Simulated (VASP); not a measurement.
# Al3GaAs4 (R3m) in VASP: single point with PBE

Aim: the single point of Al3GaAs4 with PBE.

Everything below comes from runs of VASP 6.6.1. Logs are shortened: lines on timing, memory, paths and dates and some standing lists are left out, and cuts for length are marked.

**1. The cell of the first run**

The structure is trigonal, space group R3m (No. 160). The conventional cell has a = 4.015 Å, b = 4.015 Å, c = 39.295 Å, α = 90.00°, β = 90.00°, γ = 120.00°. Al (site symmetry 3m) has 4 As at 2.46 Å within 3.2 Å. Within 3.2 Å of Al (site symmetry 3m) lie 4 As at 2.46 Å. Within 3.2 Å of Al (site symmetry 3m) lie 4 As at 2.46 Å. Within 3.2 Å of Ga (site symmetry 3m) lie 4 As at 2.46 Å. As (site symmetry 3m) has 4 Al at 2.46 Å within 3.2 Å. As (site symmetry 3m) has 4 Al at 2.46 Å within 3.2 Å. As (site symmetry 3m) has 3 Al at 2.46 Å and 1 Ga at 2.46 Å within 3.2 Å. Within 3.2 Å of As (site symmetry 3m) lie 1 Al at 2.46 Å and 3 Ga at 2.46 Å.

**2. Single point, PBE, non-collinear spin, zero start, spin-orbit coupling**

Contents of INCAR:

```
PREC = Accurate
ENCUT = 500
EDIFF = 1E-6
ISMEAR = -1
SIGMA = 0.02
LREAL = False
LASPH = True
NELM = 200
ALGO = Normal
ISIF = 2
LWAVE = False
LCHARG = True
MAGMOM = 0 0 0 0 0 0 0 0 0 0 0 0 0 0 0 0 0 0 0 0 0 0 0 0
LORBIT = 11
LSORBIT = True
GGA_COMPAT = False
LORBMOM = True
GGA = PE
LVHAR = True
NBANDS = 60
KPAR = 4
```

Contents of KPOINTS:

```
Automatic mesh
0
Gamma
  8 8 8
```

Contents of POSCAR:

```
Al3GaAs4
1.0
    2.0073476998      1.1589427348     13.0983209234
   -2.0073476998      1.1589427348     13.0983209234
    0.0000000000     -2.3178854696     13.0983209234
Al Ga As
3 1 4
Direct
    0.9999776595     -0.0000223405     -0.0000223405
    0.2499703433      0.2499703433      0.2499703433
    0.4998457237      0.4998457237      0.4998457237
    0.7501025219      0.7501025219      0.7501025219
    0.3125559839      0.3125559839      0.3125559839
    0.5624704735      0.5624704735      0.5624704735
    0.8125900300      0.8125900300      0.8125900300
    0.0624872642      0.0624872642      0.0624872642
```

Potentials or basis: VASP PAW PBE potentials, release 64 (Al, Ga_d, As).

Started as:

```bash
$ cat potpaw_PBE.64/Al/POTCAR potpaw_PBE.64/Ga_d/POTCAR potpaw_PBE.64/As/POTCAR > POTCAR
$ mpirun -np 4 vasp_ncl > vasp.out
```

OUTCAR:

```text
PREC = Accurate
   ENCUT = 500
   EDIFF = 1E-6
   ISMEAR = -1
   LREAL = False
   LASPH = True
   NELM = 200
   ISIF = 2
   LORBIT = 11
   LSORBIT = True
   GGA = PE

 ion  position               nearest neighbor table
   1  1.000  1.000  1.000-   8 2.46   5 2.46   5 2.46   5 2.46
   2  0.250  0.250  0.250-   6 2.46   6 2.46   6 2.46   5 2.46
   3  0.500  0.500  0.500-   7 2.46   7 2.46   7 2.46   6 2.46
   4  0.750  0.750  0.750-   7 2.46   8 2.46   8 2.46   8 2.46
   5  0.313  0.313  0.313-   1 2.46   1 2.46   1 2.46   2 2.46
   6  0.562  0.562  0.562-   2 2.46   2 2.46   2 2.46   3 2.46
   7  0.813  0.813  0.813-   3 2.46   3 2.46   3 2.46   4 2.46
   8  0.062  0.062  0.062-   1 2.46   4 2.46   4 2.46   4 2.46

  LATTYP: Found a trigonal (rhomboedric) cell.
 ALAT       =    13.3018270949
 COS(alpha) =     0.9544537518

  Lattice vectors:

 A1 = (   2.0073476998,   1.1589427348,  13.0983209234)
 A2 = (  -2.0073476998,   1.1589427348,  13.0983209234)
 A3 = (   0.0000000000,  -2.3178854696,  13.0983209234)

Analysis of symmetry for initial positions (statically):
=====================================================================
 Subroutine PRICEL returns:
 Original cell was already a primitive cell.

 Routine SETGRP: Setting up the symmetry group for a
 trigonal (rhombohedral) supercell.

 Subroutine GETGRP returns: Found  6 space group operations
 (whereof  6 operations were pure point group operations)
 out of a pool of 12 trial point group operations.

The static configuration has the point symmetry C_3v.

Analysis of symmetry for dynamics (positions and initial velocities):
=====================================================================
 Subroutine PRICEL returns:
 Original cell was already a primitive cell.

 Routine SETGRP: Setting up the symmetry group for a
 trigonal (rhombohedral) supercell.

 Subroutine GETGRP returns: Found  6 space group operations
 (whereof  6 operations were pure point group operations)
 out of a pool of 12 trial point group operations.

The dynamic configuration has the point symmetry C_3v.

Analysis of structural, dynamic, and magnetic symmetry:
=====================================================================
 Subroutine PRICEL returns:
 Original cell was already a primitive cell.

 Routine SETGRP: Setting up the symmetry group for a
 trigonal (rhombohedral) supercell.

 Subroutine GETGRP returns: Found  6 space group operations
 (whereof  6 operations were pure point group operations)
 out of a pool of 12 trial point group operations.

The overall configuration has the point symmetry C_3v.
[... 1599 lines left out ...]
 ----------------------------------------
  1         0.000   0.000   0.000
  2         0.000   0.000   0.000
  3         0.000   0.000   0.000
  4         0.000   0.000   0.000
  5         0.000   0.000   0.000
  6         0.000  -0.000  -0.000
  7         0.000   0.000   0.000
  8         0.000   0.000   0.000
 ----------------------------------------
            0.000   0.000   0.000

 orbital moment (z)

 # of ion     p       d       tot
 ----------------------------------------
  1         0.000   0.000   0.000
  2         0.000   0.000   0.000
  3         0.000   0.000   0.000
  4         0.000  -0.000  -0.000
  5         0.000   0.000   0.000
  6         0.000  -0.000   0.000
  7        -0.000   0.000  -0.000
  8        -0.000   0.000  -0.000
 ----------------------------------------
           -0.000  -0.000  -0.000

 Spin-Orbit-Coupling matrix elements

 Ion:    1  E_soc:     -0.0001873
 l=   1
     0.0000000    -0.0000313    -0.0000310
    -0.0000313     0.0000000    -0.0000313
    -0.0000310    -0.0000313     0.0000000
 l=   2
     0.0000000     0.0000000     0.0000000     0.0000000     0.0000000
     0.0000000     0.0000000     0.0000000     0.0000000     0.0000000
     0.0000000     0.0000000     0.0000000     0.0000000     0.0000000
     0.0000000     0.0000000     0.0000000     0.0000000     0.0000000
     0.0000000     0.0000000     0.0000000     0.0000000     0.0000000
 l=   3
     0.0000000     0.0000000     0.0000000     0.0000000     0.0000000     0.0000000     0.0000000
     0.0000000     0.0000000     0.0000000     0.0000000     0.0000000     0.0000000     0.0000000
     0.0000000     0.0000000     0.0000000     0.0000000     0.0000000     0.0000000     0.0000000
     0.0000000     0.0000000     0.0000000     0.0000000     0.0000000     0.0000000     0.0000000
[... 129 lines left out ...]
 l=   2
     0.0000000    -0.0000009     0.0000000    -0.0000009    -0.0000072
    -0.0000009     0.0000000    -0.0000062     0.0000001    -0.0000009
     0.0000000    -0.0000062     0.0000000    -0.0000062     0.0000000
    -0.0000009     0.0000001    -0.0000062     0.0000000    -0.0000009
    -0.0000072    -0.0000009     0.0000000    -0.0000009     0.0000000
 l=   3
     0.0000000     0.0000000     0.0000000     0.0000000     0.0000000     0.0000000     0.0000000
     0.0000000     0.0000000     0.0000000     0.0000000     0.0000000     0.0000000     0.0000000
     0.0000000     0.0000000     0.0000000     0.0000000     0.0000000     0.0000000     0.0000000
     0.0000000     0.0000000     0.0000000     0.0000000     0.0000000     0.0000000     0.0000000
     0.0000000     0.0000000     0.0000000     0.0000000     0.0000000     0.0000000     0.0000000
     0.0000000     0.0000000     0.0000000     0.0000000     0.0000000     0.0000000     0.0000000
     0.0000000     0.0000000     0.0000000     0.0000000     0.0000000     0.0000000     0.0000000

 total charge

# of ion       s       p       d       tot
------------------------------------------
    1        0.405   0.368   0.000   0.774
    2        0.405   0.366   0.000   0.771
    3        0.405   0.368   0.000   0.774
    4        0.878   0.785   9.993  11.656
    5        1.194   1.680   0.024   2.898
    6        1.194   1.679   0.024   2.897
    7        1.196   1.661   0.026   2.884
    8        1.205   1.614   0.029   2.848
--------------------------------------------------
tot          6.882   8.522  10.097  25.501

 magnetization (x)

# of ion       s       p       d       tot
------------------------------------------
    1       -0.000   0.000   0.000   0.000
    2        0.000  -0.000   0.000   0.000
    3       -0.000   0.000   0.000  -0.000
    4        0.000   0.000   0.000   0.000
    5       -0.000  -0.000  -0.000  -0.000
    6        0.000   0.000  -0.000   0.000
    7        0.000  -0.000  -0.000  -0.000
    8       -0.000  -0.000  -0.000  -0.000
--------------------------------------------------
tot         -0.000  -0.000  -0.000  -0.000

 magnetization (y)

# of ion       s       p       d       tot
------------------------------------------
    1        0.000   0.000   0.000   0.000
    2        0.000   0.000   0.000   0.000
    3        0.000   0.000   0.000   0.000
    4        0.000   0.000   0.000   0.000
    5        0.000   0.000   0.000   0.000
    6       -0.000   0.000   0.000  -0.000
    7        0.000   0.000   0.000   0.000
    8        0.000   0.000   0.000   0.000
--------------------------------------------------
tot         -0.000   0.000   0.000  -0.000

 magnetization (z)

# of ion       s       p       d       tot
------------------------------------------
    1        0.000   0.000   0.000   0.000
    2        0.000   0.000   0.000   0.000
    3        0.000   0.000   0.000   0.000
    4        0.000   0.000   0.000   0.000
    5        0.000   0.000   0.000   0.000
    6        0.000   0.000   0.000   0.000
    7        0.000   0.000   0.000   0.000
    8        0.000   0.000   0.000   0.000
--------------------------------------------------
tot          0.000   0.000   0.000   0.000
```

stdout:

```text
POSCAR found type information on POSCAR AlGaAs
 POSCAR found :  3 types and       8 ions
 scaLAPACK will be used
 LDA part: xc-table for (Slater+PW92), standard interpolation
 POSCAR, INCAR and KPOINTS ok, starting setup
 FFT: planning ... GRIDC
 FFT: planning ... GRID_SOFT
 FFT: planning ... GRID
 WAVECAR not read
 entering main loop
```

It took 1.7 h on 4 MPI ranks of Intel Xeon 6975P-C (Granite Rapids), shared host; peak memory 6.2 GiB.

Results:

```
Free energy                                           : -36.4380 eV
Pressure                                              : 2.3 GPa
Largest force                                         : 0.053 eV/Å
Net moment                                            : 0.00 μB per cell
Valence electrons inside the program's atomic spheres : Al 0.77; Ga 11.66; As 2.90, 2.88, 2.85 (each value once)
```

Forces in eV/Å, atoms in the order of the input:
```
Al   0.000  0.000  0.001
Al   0.000  0.000  0.002
Al   0.000  0.000  0.020
Ga   0.000  0.000 -0.018
As   0.000  0.000 -0.003
As   0.000  0.000 -0.003
As   0.000  0.000  0.053
As   0.000  0.000 -0.051
```

Moments on the atoms (μB; x, y, z):
```
Al  0.00 0.00 0.00
Al  0.00 0.00 0.00
Al  0.00 0.00 0.00
Ga  0.00 0.00 0.00
As  0.00 0.00 0.00
As  0.00 0.00 0.00
As  0.00 0.00 0.00
As  0.00 0.00 0.00
```
